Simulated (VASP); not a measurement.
# TaN (P-6m2) in VASP: single point with PBEsol

Aim: the single point of TaN with PBEsol.

Everything below comes from runs of VASP 6.6.1. Logs are shortened: lines on timing, memory, paths and dates and some standing lists are left out, and cuts for length are marked.

## Step 1: The cell of the first run

Symmetry: P-6m2, No. 187, hexagonal system. Conventional cell: a = 2.924 Å, b = 2.924 Å, c = 2.870 Å, α = 90.00°, β = 90.00°, γ = 120.00°. Ta (site symmetry -6m2) has 6 N at 2.22 Å and 8 Ta at 2.87 to 2.92 Å within 3.0 Å. N (site symmetry -6m2) has 6 Ta at 2.22 Å and 8 N at 2.87 to 2.92 Å within 3.0 Å.

## Step 2: Single point, PBEsol

INCAR reads:

```
SYSTEM = TaN
ALGO     = Normal         ! electronic algorithm
EDIFF    = 1E-6           ! SCF threshold, eV
ENCUT    = 600            ! plane-wave cutoff, eV
GGA      = PS             ! functional
GGA_COMPAT= .False.      
ISIF     = 2              ! what is computed and relaxed
ISMEAR   = 0              ! smearing method
LASPH    = .True.         ! aspherical terms in the spheres
LCHARG   = .False.        ! write CHGCAR
LREAL    = .False.        ! projectors in reciprocal space
LWAVE    = .False.        ! write WAVECAR
NBANDS   = 15             ! bands
NELM     = 120            ! most SCF steps
PREC     = Accurate       ! precision mode
SIGMA    = 0.1            ! smearing width, eV
```

KPOINTS reads:

```
k-points
0
Gamma
  18 18 14
  0 0 0
```

POSCAR reads:

```
TaN
1.0
    2.9238695488      0.0000000000      0.0000000000
   -1.4619347744      2.5321453066      0.0000000000
    0.0000000000      0.0000000000      2.8704928538
Ta N
1 1
Direct
    0.0000000000      0.0000000000      0.5000000000
    0.6666666667      0.3333333333      0.0000000000
```

Potentials or basis: VASP PAW PBE potentials, release 64 (Ta_pv, N).

Run with:

```bash
> cat potpaw_PBE.64/Ta_pv/POTCAR potpaw_PBE.64/N/POTCAR > POTCAR
> mpirun -np 1 vasp_std > vasp.out
```

OUTCAR:

```text
SYSTEM = TaN
   EDIFF = 1E-6
   ENCUT = 600
   GGA = PS
   ISIF = 2
   ISMEAR = 0
   LASPH = .True.
   LREAL = .False.
   NELM = 120
   PREC = Accurate

 ion  position               nearest neighbor table
   1  0.000  0.000  0.500-   2 2.22   2 2.22   2 2.22   2 2.22   2 2.22   2 2.22
   2  0.667  0.333  0.000-   1 2.22   1 2.22   1 2.22   1 2.22   1 2.22   1 2.22

  LATTYP: Found a hexagonal cell.
 ALAT       =     2.9238695488
 C/A-ratio  =     0.9817445019

  Lattice vectors:

 A1 = (   2.9238695488,   0.0000000000,   0.0000000000)
 A2 = (  -1.4619347744,   2.5321453066,   0.0000000000)
 A3 = (   0.0000000000,   0.0000000000,   2.8704928538)

Analysis of symmetry for initial positions (statically):
=====================================================================
 Subroutine PRICEL returns:
 Original cell was already a primitive cell.

 Routine SETGRP: Setting up the symmetry group for a
 hexagonal supercell.

 Subroutine GETGRP returns: Found 12 space group operations
 (whereof 12 operations were pure point group operations)
 out of a pool of 24 trial point group operations.

The static configuration has the point symmetry D_3h.

Analysis of symmetry for dynamics (positions and initial velocities):
=====================================================================
 Subroutine PRICEL returns:
 Original cell was already a primitive cell.

 Routine SETGRP: Setting up the symmetry group for a
 hexagonal supercell.

 Subroutine GETGRP returns: Found 12 space group operations
 (whereof 12 operations were pure point group operations)
 out of a pool of 24 trial point group operations.

The dynamic configuration has the point symmetry D_3h.

 Subroutine INISYM returns: Found 12 space group operations
 (whereof 12 operations are pure point group operations),
 and found     1 'primitive' translations

----------------------------------------------------------------------------------------

                                     Primitive cell

  volume of cell :      21.2522

  direct lattice vectors                    reciprocal lattice vectors
     2.923869549  0.000000000  0.000000000     0.342012523  0.197461022  0.000000000
    -1.461934774  2.532145307  0.000000000     0.000000000  0.394922044  0.000000000
     0.000000000  0.000000000  2.870492854     0.000000000  0.000000000  0.348372231

  length of vectors
     2.923869549  2.923869549  2.870492854     0.394922044  0.394922044  0.348372231

  position of ions in fractional coordinates (direct lattice)
     0.000000000  0.000000000  0.500000000
     0.666666667  0.333333333  0.000000000

  ion indices of the primitive-cell ions
   primitive index   ion index
                 1           1
                 2           2

----------------------------------------------------------------------------------------

 KPOINTS: k-points

Automatic generation of k-mesh.
 Grid dimensions read from file:
 generate k-points for:   18   18   14

 Generating k-lattice:

  Cartesian coordinates                     Fractional coordinates (reciprocal lattice)
     0.019000696  0.010970057  0.000000000     0.055555556  0.000000000  0.000000000
     0.000000000  0.021940114  0.000000000     0.000000000  0.055555556  0.000000000
     0.000000000  0.000000000  0.024883731     0.000000000  0.000000000  0.071428571

  Length of vectors
     0.021940114  0.021940114  0.024883731

  Shift w.r.t. Gamma in fractional coordinates (k-lattice)
     0.000000000  0.000000000  0.000000000

 Subroutine IBZKPT returns following result:
 ===========================================

 Found    296 irreducible k-points:

 Following reciprocal coordinates:
            Coordinates               Weight
  0.000000  0.000000  0.000000      1.000000
  0.055556 -0.000000  0.000000      6.000000
  0.111111 -0.000000  0.000000      6.000000
  0.166667 -0.000000  0.000000      6.000000
  0.222222  0.000000  0.000000      6.000000
  0.277778  0.000000  0.000000      6.000000
[... 16 lines left out ...]
  0.333333  0.111111  0.000000     12.000000
  0.388889  0.111111  0.000000     12.000000
 [... further k-points ...]
   k-points           NKPTS =    296   k-points in BZ     NKDIM =    296   number of bands    NBANDS=     15
   number of dos      NEDOS =    301   number of ions     NIONS =      2
   total plane-waves  NPLWV =  13824
   dimension x,y,z NGX =    24 NGY =   24 NGZ =   24
   dimension x,y,z NGXF=    48 NGYF=   48 NGZF=   48
   ions per type =               1   1
   NGX,Y,Z   is equivalent  to a cutoff of  13.65, 13.65, 13.90 a.u.
   NGXF,Y,Z  is equivalent  to a cutoff of  27.29, 27.29, 27.80 a.u.
 SYSTEM =  TaN
   PREC   = accura    normal or accurate (medium, high low for compatibility)
   ISTART =      0    job   : 0-new  1-cont  2-samecut
   ICHARG =      2    charge: 1-file 2-atom 10-const
   ISPIN  =      1    spin polarized calculation?
   LNONCOLLINEAR =      F non collinear calculations
   LSORBIT =      F    spin-orbit coupling
   LASPH  =      T    aspherical Exc in radial PAW
   ENCUT  =  600.0 eV  44.10 Ry    6.64 a.u.   5.84  5.84  5.73*2*pi/ulx,y,z
   NELM   =    120;   NELMIN=  2; NELMDL= -5     # of ELM steps
   EDIFF  = 0.1E-05   stopping-criterion for ELM
   LREAL  =      F    real-space projection
   EDIFFG = 0.1E-04   stopping-criterion for IOM
   NSW    =      0    number of steps for IOM
   IBRION =     -1    ionic relax: 0-MD 1-quasi-New 2-CG
   NFREE  =      0    steps in history (QN), initial steepest desc. (CG)
   ISIF   =      2    stress and relaxation
   ISYM   =      2    0-nonsym 1-usesym 2-fastsym
   POTIM  = 0.5000    time-step for ionic-motion
   TEBEG  =    0.0;   TEEND  =   0.0 temperature during run
   PSTRESS=    0.0 pullay stress
   NELECT =      16.0000    total number of electrons
   NUPDOWN=      -1.0000    fix difference up-down
   EMIN   =  10.00;   EMAX   =-10.00  energy-range for DOS
   EFERMI =   0.00;   METHOD = LEGACY
   ISMEAR =     0;   SIGMA  =   0.10  broadening in eV -4-tet -1-fermi 0-gaus
   EFERMI_NEDOS =   21; number of points for ismear=-14 and -15
   IALGO  =     38    algorithm
   IMIX   =      4    mixing-type and parameters
     AMIX     =   0.40;   BMIX     =  1.00
     AMIX_MAG =   1.60;   BMIX_MAG =  1.00
  volume/ion in A,a.u.               =      10.63        71.71
  Fermi-wavevector in a.u.,A,eV,Ry     =   1.489294  2.814358 30.177679  2.217997
  Thomas-Fermi vector in A             =   2.602221
   LORBIT       =      0    0 simple, 1 ext, 2 COOP (PROOUT), +10 PAW based schemes
   GGA     = PS    functional components
   LHFCALC =     F    Hartree Fock is set to
   AEXX    =    0.0000 exact exchange contribution
   IVDW    =     0    specifies the selected vdW correction
   LEPSILON=     F    determine dielectric tensor
   LRPA    =     F    only Hartree local field effects (RPA)
 non-spin polarized calculation
 Gauss-broadening in eV      SIGMA  =   0.10
  energy-cutoff  :      600.00
  volume of cell :       21.25
 maximum number of plane-waves:       724
 NGX is ok and might be reduce to    24

 number of electron      16.0000000 magnetization

 Free energy of the ion-electron system (eV)
  ---------------------------------------------------
  ext. energy  EPLUGINS =         0.00000000
  ---------------------------------------------------
  free energy    TOTEN  =       -23.80788197 eV

  energy without entropy =      -23.80762986  energy(sigma->0) =      -23.80775592

 E-fermi :   8.2103     XC(G=0): -13.5819

 val. band max:        8.1689093231   @ k =   0.0000   0.0000   0.4286
 cond. band min:       8.2413753050   @ k =   0.0556  -0.0000   0.5000
 fundamental gap:      0.0724659820
 Fermi energy:         8.2102641872

 k-point     1 :       0.0000    0.0000    0.0000
  band No.  band energies     occupation
      1     -26.5004      2.00000
      2     -26.2256      2.00000
      3     -26.2256      2.00000
      4      -9.6044      2.00000
      5       3.6176      2.00000
      6       3.6176      2.00000
      7       3.9460      2.00000
      8       5.3106      2.00000
      9      10.5642      0.00000
     10      11.8998      0.00000
     11      11.8998      0.00000
     12      12.2981      0.00000
     13      12.2981      0.00000
     14      21.3376      0.00000
     15      21.7410      0.00000

 k-point     2 :       0.0556   -0.0000    0.0000
  band No.  band energies     occupation
      1     -26.4959      2.00000
      2     -26.2617      2.00000
      3     -26.2333      2.00000
      4      -9.5372      2.00000
      5       3.4040      2.00000
      6       3.6685      2.00000
      7       4.0513      2.00000
      8       5.2129      2.00000
      9      10.8107      0.00000
     10      11.7545      0.00000
     11      11.9085      0.00000
     12      12.2636      0.00000
     13      12.3894      0.00000
     14      21.3316      0.00000
     15      21.7353      0.00000

 k-point     3 :       0.1111   -0.0000    0.0000
  band No.  band energies     occupation
      1     -26.4827      2.00000
      2     -26.3644      2.00000
      3     -26.2551      2.00000
      4      -9.3431      2.00000
      5       2.9030      2.00000
      6       3.8134      2.00000
      7       4.2953      2.00000
      8       4.9472      2.00000
      9      11.2876      0.00000
     10      11.5457      0.00000
     11      11.9441      0.00000
     12      12.1657      0.00000
     13      12.6269      0.00000
     14      21.3114      0.00000
     15      21.7214      0.00000
[... 343 lines left out ...]
 k-point    23 :       0.3333    0.1111    0.0000
  band No.  band energies     occupation
      1     -27.1771      2.00000
      2     -26.5205      2.00000
      3     -26.3599      2.00000
      4      -7.4247      2.00000
      5       0.2475      2.00000
      6       3.1719      2.00000
      7       4.0614      2.00000
      8       5.8648      2.00000
      9      10.6655      0.00000
     10      10.7010      0.00000
     11      13.1887      0.00000
     12      14.3103      0.00000
     13      16.0778      0.00000
     14      21.3841      0.00000
     15      21.7630      0.00000

 k-point    24 :       0.3889    0.1111    0.0000
  band No.  band energies     occupation
      1     -27.2533      2.00000
      2     -26.5479      2.00000
      3     -26.3472      2.00000
      4      -7.2066      2.00000
      5       0.0541      2.00000
      6       3.0308      2.00000
      7       3.9290      2.00000
      8       5.9211      2.00000
      9      10.5604      0.00000
     10      11.3656      0.00000
     11      12.9030      0.00000
     12      14.3894      0.00000
     13      16.9701      0.00000
     14      20.5007      0.00000
     15      21.6910      0.00000

 [... further k-points ...]

------------------------ aborting loop because EDIFF is reached ----------------------------------------

  FORCE on cell =-STRESS in cart. coord.  units (eV):
  Direction    XX          YY          ZZ          XY          YZ          ZX
  --------------------------------------------------------------------------------------
  -------------------------------------------------------------------------------------
  Total        0.0940660      0.0940660      0.1258719      0.0000000      0.0000000      0.0000000
  in kB        7.0915349      7.0915349      9.4893427      0.0000000      0.0000000      0.0000000
  external PRESSURE =       7.8908042 kB  Pullay stress =       0.0000000 kB

 VOLUME and BASIS-vectors are now :
 -----------------------------------------------------------------------------
  energy-cutoff  :      600.00
  volume of cell :       21.25
      direct lattice vectors                 reciprocal lattice vectors
     2.923869549  0.000000000  0.000000000     0.342012523  0.197461022  0.000000000
    -1.461934774  2.532145307  0.000000000     0.000000000  0.394922044  0.000000000
     0.000000000  0.000000000  2.870492854     0.000000000  0.000000000  0.348372231

 POSITION                                       TOTAL-FORCE (eV/Angst)
 -----------------------------------------------------------------------------------
      0.00000      0.00000      1.43525         0.000000      0.000000      0.000000
      1.46193      0.84405      0.00000        -0.000000     -0.000000      0.000000
 -----------------------------------------------------------------------------------
    total drift:                               -0.000000      0.000000      0.000000

  FREE ENERGIE OF THE ION-ELECTRON SYSTEM (eV)
  ---------------------------------------------------
  free  energy   TOTEN  =       -23.8078819744 eV

  energy  without entropy=      -23.8076298646  energy(sigma->0) =      -23.80775592
```

It took 1.7 min on 1 thread of Intel Xeon 8481C, shared host; peak memory 0.23 GiB.

What came out:

```yaml
Free_energy: -23.8079 eV
Pressure: 0.8 GPa
Band_gap_on_the_k_mesh: zero (bands 8 and 9 overlap by 0.35 eV)
```

Stress tensor (GPa, compression positive):
```
0.71 0.00 0.00
0.00 0.71 0.00
0.00 0.00 0.95
```

Levels at points of the mesh, in eV from the Fermi level:
```
           k point  band 4  band 5  band 6  band 7  band 8  band 9  band 10  band 11  band 12  band 13
(0.00, 0.00, 0.00)  -17.81   -4.59   -4.59   -4.26   -2.90    2.35     3.69     3.69     4.09     4.09
(0.50, 0.00, 0.00)  -15.43   -8.36   -5.24   -3.53   -3.16    3.07     4.16     5.32     5.44     7.58
(0.00, 0.00, 0.50)  -15.04   -9.44   -3.76   -3.76   -0.08   -0.08     2.50     3.37     3.37     8.29
(0.50, 0.00, 0.50)  -15.78   -7.40   -6.23   -5.74   -0.29    4.28     5.50     6.22     7.25    10.38
```

Caveat: the PAW data sets were made with another functional, which shifts forces and pressure a little; spin-orbit coupling is left out, which moves the levels of the heavy elements.

The gap in the log of VASP goes by the Fermi energy; the results here count the filled bands.